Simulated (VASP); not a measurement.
# KCl (I4mm) in VASP: single point with PBE

Aim: the single point of KCl with PBE.

All numbers are computed with VASP 6.6.1; they aren't measurements. Logs are shortened: lines on timing, memory, paths and dates and some standing lists are left out, and cuts for length are marked.

## (1) The cell of the first run

Symmetry: I4mm, No. 107, tetragonal system. Conventional cell: a = 4.463 Å, b = 4.463 Å, c = 6.312 Å, α = 90.00°, β = 90.00°, γ = 90.00°. K (site symmetry 4mm) has 6 Cl at 3.04 to 3.28 Å within 4.0 Å. Cl (site symmetry 4mm) has 6 K at 3.04 to 3.28 Å within 4.0 Å.

## (2) Single point, PBE (atom 2 (Cl) moved by [0.12, 0.0, 0.0] A)

The input, INCAR:

```
PREC = Accurate
ENCUT = 500
EDIFF = 1E-6
ISMEAR = -1
SIGMA = 0.03
LREAL = False
LASPH = True
NELM = 120
ALGO = Normal
ISIF = 2
LWAVE = False
LCHARG = False
GGA = PE
NBANDS = 15
GGA_COMPAT = False
```

The input, KPOINTS:

```
regular mesh
0
Gamma
  7 7 7
```

The input, POSCAR:

```
KCl
1.0
    0.0000000000      3.1561000000      3.1561000000
    3.1561000000      0.0000000000      3.1561000000
    3.1561000000      3.1561000000      0.0000000000
K Cl
1 1
Direct
    0.0000000000      0.0000000000      0.0000000000
    0.4809891955      0.5190108045      0.5190108045
```

Potentials or basis: VASP PAW PBE potentials, release 64 (K_sv, Cl).

Launch:

```
$ cat potpaw_PBE.64/K_sv/POTCAR potpaw_PBE.64/Cl/POTCAR > POTCAR
$ mpirun -np 1 vasp_std > vasp.out
```

OUTCAR:

```text
PREC = Accurate
   ENCUT = 500
   EDIFF = 1E-6
   ISMEAR = -1
   LREAL = False
   LASPH = True
   NELM = 120
   ISIF = 2
   GGA = PE

 ion  position               nearest neighbor table
   1  0.000  0.000  0.000-   2 3.04   2 3.16   2 3.16   2 3.16   2 3.16
   2  0.481  0.519  0.519-   1 3.04   1 3.16   1 3.16   1 3.16   1 3.16

  LATTYP: Found a face centered cubic cell.
 ALAT       =     6.3122000000

  Lattice vectors:

 A1 = (   0.0000000000,   3.1561000000,   3.1561000000)
 A2 = (   3.1561000000,   0.0000000000,   3.1561000000)
 A3 = (   3.1561000000,   3.1561000000,   0.0000000000)

Analysis of symmetry for initial positions (statically):
=====================================================================
 Subroutine PRICEL returns:
 Original cell was already a primitive cell.

 Routine SETGRP: Setting up the symmetry group for a
 face centered cubic supercell.

 Subroutine GETGRP returns: Found  8 space group operations
 (whereof  8 operations were pure point group operations)
 out of a pool of 48 trial point group operations.

The static configuration has the point symmetry C_4v.

Analysis of symmetry for dynamics (positions and initial velocities):
=====================================================================
 Subroutine PRICEL returns:
 Original cell was already a primitive cell.

 Routine SETGRP: Setting up the symmetry group for a
 face centered cubic supercell.

 Subroutine GETGRP returns: Found  8 space group operations
 (whereof  8 operations were pure point group operations)
 out of a pool of 48 trial point group operations.

The dynamic configuration has the point symmetry C_4v.

 Subroutine INISYM returns: Found  8 space group operations
 (whereof  8 operations are pure point group operations),
 and found     1 'primitive' translations

----------------------------------------------------------------------------------------

                                     Primitive cell

  volume of cell :      62.8756

  direct lattice vectors                    reciprocal lattice vectors
     0.000000000  3.156100000  3.156100000    -0.158423371  0.158423371  0.158423371
     3.156100000  0.000000000  3.156100000     0.158423371 -0.158423371  0.158423371
     3.156100000  3.156100000  0.000000000     0.158423371  0.158423371 -0.158423371

  length of vectors
     4.463399424  4.463399424  4.463399424     0.274397327  0.274397327  0.274397327

  position of ions in fractional coordinates (direct lattice)
     0.000000000  0.000000000  0.000000000
     0.480989196  0.519010804  0.519010804

  ion indices of the primitive-cell ions
   primitive index   ion index
                 1           1
                 2           2

----------------------------------------------------------------------------------------

 KPOINTS: regular mesh

Automatic generation of k-mesh.
 Grid dimensions read from file:
 generate k-points for:    7    7    7

 Generating k-lattice:

  Cartesian coordinates                     Fractional coordinates (reciprocal lattice)
    -0.022631910  0.022631910  0.022631910     0.142857143  0.000000000  0.000000000
     0.022631910 -0.022631910  0.022631910     0.000000000  0.142857143  0.000000000
     0.022631910  0.022631910 -0.022631910     0.000000000  0.000000000  0.142857143

  Length of vectors
     0.039199618  0.039199618  0.039199618

  Shift w.r.t. Gamma in fractional coordinates (k-lattice)
     0.000000000  0.000000000  0.000000000

 Subroutine IBZKPT returns following result:
 ===========================================

 Found     40 irreducible k-points:

 Following reciprocal coordinates:
            Coordinates               Weight
  0.000000  0.000000  0.000000      1.000000
  0.142857  0.000000  0.000000      8.000000
  0.285714  0.000000  0.000000      8.000000
  0.428571  0.000000  0.000000      8.000000
  0.142857  0.142857  0.000000      4.000000
  0.000000  0.142857  0.142857      2.000000
[... 16 lines left out ...]
 -0.285714  0.285714  0.000000      8.000000
  0.000000 -0.285714  0.285714      4.000000
 [... further k-points ...]
   k-points           NKPTS =     40   k-points in BZ     NKDIM =     40   number of bands    NBANDS=     15
   number of dos      NEDOS =    301   number of ions     NIONS =      2
   total plane-waves  NPLWV =  46656
   dimension x,y,z NGX =    36 NGY =   36 NGZ =   36
   dimension x,y,z NGXF=    72 NGYF=   72 NGZF=   72
   ions per type =               1   1
   NGX,Y,Z   is equivalent  to a cutoff of  13.41, 13.41, 13.41 a.u.
   NGXF,Y,Z  is equivalent  to a cutoff of  26.82, 26.82, 26.82 a.u.
 SYSTEM =  unknown system
   PREC   = accura    normal or accurate (medium, high low for compatibility)
   ISTART =      0    job   : 0-new  1-cont  2-samecut
   ICHARG =      2    charge: 1-file 2-atom 10-const
   ISPIN  =      1    spin polarized calculation?
   LNONCOLLINEAR =      F non collinear calculations
   LSORBIT =      F    spin-orbit coupling
   LASPH  =      T    aspherical Exc in radial PAW
   ENCUT  =  500.0 eV  36.75 Ry    6.06 a.u.   8.14  8.14  8.14*2*pi/ulx,y,z
   NELM   =    120;   NELMIN=  2; NELMDL= -5     # of ELM steps
   EDIFF  = 0.1E-05   stopping-criterion for ELM
   LREAL  =      F    real-space projection
   EDIFFG = 0.1E-04   stopping-criterion for IOM
   NSW    =      0    number of steps for IOM
   IBRION =     -1    ionic relax: 0-MD 1-quasi-New 2-CG
   NFREE  =      0    steps in history (QN), initial steepest desc. (CG)
   ISIF   =      2    stress and relaxation
   ISYM   =      2    0-nonsym 1-usesym 2-fastsym
   POTIM  = 0.5000    time-step for ionic-motion
   TEBEG  =    0.0;   TEEND  =   0.0 temperature during run
   PSTRESS=    0.0 pullay stress
   NELECT =      16.0000    total number of electrons
   NUPDOWN=      -1.0000    fix difference up-down
   EMIN   =  10.00;   EMAX   =-10.00  energy-range for DOS
   EFERMI =   0.00;   METHOD = LEGACY
   ISMEAR =    -1;   SIGMA  =   0.03  broadening in eV -4-tet -1-fermi 0-gaus
   EFERMI_NEDOS =   21; number of points for ismear=-14 and -15
   IALGO  =     38    algorithm
   IMIX   =      4    mixing-type and parameters
     AMIX     =   0.40;   BMIX     =  1.00
     AMIX_MAG =   1.60;   BMIX_MAG =  1.00
  volume/ion in A,a.u.               =      31.44       212.15
  Fermi-wavevector in a.u.,A,eV,Ry     =   1.037419  1.960437 14.643101  1.076238
  Thomas-Fermi vector in A             =   2.171856
   LORBIT       =      0    0 simple, 1 ext, 2 COOP (PROOUT), +10 PAW based schemes
   GGA     = PE    functional components
   LHFCALC =     F    Hartree Fock is set to
   AEXX    =    0.0000 exact exchange contribution
   IVDW    =     0    specifies the selected vdW correction
   LEPSILON=     F    determine dielectric tensor
   LRPA    =     F    only Hartree local field effects (RPA)
 non-spin polarized calculation
  energy-cutoff  :      500.00
  volume of cell :       62.88
 maximum number of plane-waves:      1639
 NGX is ok and might be reduce to    36

 number of electron      15.9999999 magnetization

 Free energy of the ion-electron system (eV)
  ---------------------------------------------------
  ext. energy  EPLUGINS =         0.00000000
  ---------------------------------------------------
  free energy    TOTEN  =        -6.79678929 eV

  energy without entropy =       -6.79678929  energy(sigma->0) =       -6.79678929

 E-fermi :  -1.1791     XC(G=0):  -7.4997

 val. band max:       -1.8835397342   @ k =   0.0000   0.0000   0.0000
 cond. band min:       3.2753008728   @ k =   0.0000   0.0000   0.0000
 fundamental gap:      5.1588406071
 Fermi energy:        -1.1791455880

 k-point     1 :       0.0000    0.0000    0.0000
  band No.  band energies     occupation
      1     -29.0941      2.00000
      2     -13.9918      2.00000
      3     -12.5548      2.00000
      4     -12.5548      2.00000
      5     -12.5528      2.00000
      6      -1.8840      2.00000
      7      -1.8840      2.00000
      8      -1.8835      2.00000
      9       3.2753      0.00000
     10       6.5070      0.00000
     11       6.5124      0.00000
     12       6.5124      0.00000
     13       7.3745      0.00000
     14       7.4016      0.00000
     15      11.0307      0.00000

 k-point     2 :       0.1429    0.0000    0.0000
  band No.  band energies     occupation
      1     -29.0922      2.00000
      2     -14.0301      2.00000
      3     -12.5591      2.00000
      4     -12.5565      2.00000
      5     -12.5022      2.00000
      6      -2.1206      2.00000
      7      -1.9459      2.00000
      8      -1.9442      2.00000
      9       3.7504      0.00000
     10       6.3559      0.00000
     11       6.7538      0.00000
     12       6.7548      0.00000
     13       7.6549      0.00000
     14       7.6854      0.00000
     15      11.7418      0.00000

 k-point     3 :       0.2857    0.0000    0.0000
  band No.  band energies     occupation
      1     -29.0879      2.00000
      2     -14.1086      2.00000
      3     -12.5629      2.00000
      4     -12.5606      2.00000
      5     -12.4018      2.00000
      6      -2.5681      2.00000
      7      -2.0793      2.00000
      8      -2.0775      2.00000
      9       4.7966      0.00000
     10       6.2917      0.00000
     11       7.4372      0.00000
     12       7.4396      0.00000
     13       8.3948      0.00000
     14       8.4280      0.00000
     15      11.3102      0.00000
[... 343 lines left out ...]
 k-point    23 :      -0.2857    0.2857    0.0000
  band No.  band energies     occupation
      1     -29.0827      2.00000
      2     -14.0827      2.00000
      3     -12.6312      2.00000
      4     -12.5730      2.00000
      5     -12.4010      2.00000
      6      -2.6651      2.00000
      7      -2.2780      2.00000
      8      -2.1954      2.00000
      9       5.9293      0.00000
     10       6.4359      0.00000
     11       7.7860      0.00000
     12       8.2945      0.00000
     13       8.5489      0.00000
     14       9.9463      0.00000
     15      10.0508      0.00000

 k-point    24 :       0.0000   -0.2857    0.2857
  band No.  band energies     occupation
      1     -29.0827      2.00000
      2     -14.0823      2.00000
      3     -12.6348      2.00000
      4     -12.5714      2.00000
      5     -12.4001      2.00000
      6      -2.6655      2.00000
      7      -2.2709      2.00000
      8      -2.1957      2.00000
      9       5.9387      0.00000
     10       6.3582      0.00000
     11       7.8627      0.00000
     12       8.2651      0.00000
     13       8.5723      0.00000
     14       9.9181      0.00000
     15      10.0626      0.00000

 [... further k-points ...]

------------------------ aborting loop because EDIFF is reached ----------------------------------------

  FORCE on cell =-STRESS in cart. coord.  units (eV):
  Direction    XX          YY          ZZ          XY          YZ          ZX
  --------------------------------------------------------------------------------------
  -------------------------------------------------------------------------------------
  Total        0.3674912      0.2221446      0.2221446     -0.0000000     -0.0000000      0.0000000
  in kB        9.3642983      5.6606218      5.6606218     -0.0000000     -0.0000000      0.0000000
  external PRESSURE =       6.8951806 kB  Pullay stress =       0.0000000 kB

 VOLUME and BASIS-vectors are now :
 -----------------------------------------------------------------------------
  energy-cutoff  :      500.00
  volume of cell :       62.88
      direct lattice vectors                 reciprocal lattice vectors
     0.000000000  3.156100000  3.156100000    -0.158423371  0.158423371  0.158423371
     3.156100000  0.000000000  3.156100000     0.158423371 -0.158423371  0.158423371
     3.156100000  3.156100000  0.000000000     0.158423371  0.158423371 -0.158423371

 POSITION                                       TOTAL-FORCE (eV/Angst)
 -----------------------------------------------------------------------------------
      0.00000      0.00000      0.00000         0.162425      0.000000      0.000000
      3.27610      3.15610      3.15610        -0.162425      0.000000      0.000000
 -----------------------------------------------------------------------------------
    total drift:                               -0.000076      0.000000      0.000000

  FREE ENERGIE OF THE ION-ELECTRON SYSTEM (eV)
  ---------------------------------------------------
  free  energy   TOTEN  =        -6.7967892937 eV

  energy  without entropy=       -6.7967892937  energy(sigma->0) =       -6.79678929
```

It took 29 s on 1 thread of Intel Xeon Platinum 8259CL at 2.50GHz (Skylake/Cascade Lake), shared host; peak memory 0.21 GiB.

Results:

```
Free energy            : -6.7968 eV
Pressure               : 0.7 GPa
Largest force          : 0.162 eV/Å
Band gap on the k mesh : 5.16 eV
```

Forces in eV/Å, atoms in the order of the input:
```
K    0.162  0.000  0.000
Cl  -0.162  0.000  0.000
```

Stress tensor (GPa, compression positive):
```
0.94 0.00 0.00
0.00 0.57 0.00
0.00 0.00 0.57
```

Caveat: the cell differs from its parent crystal (atom 2 (Cl) moved by [0.12, 0.0, 0.0] A). A k mesh can miss the band edges.
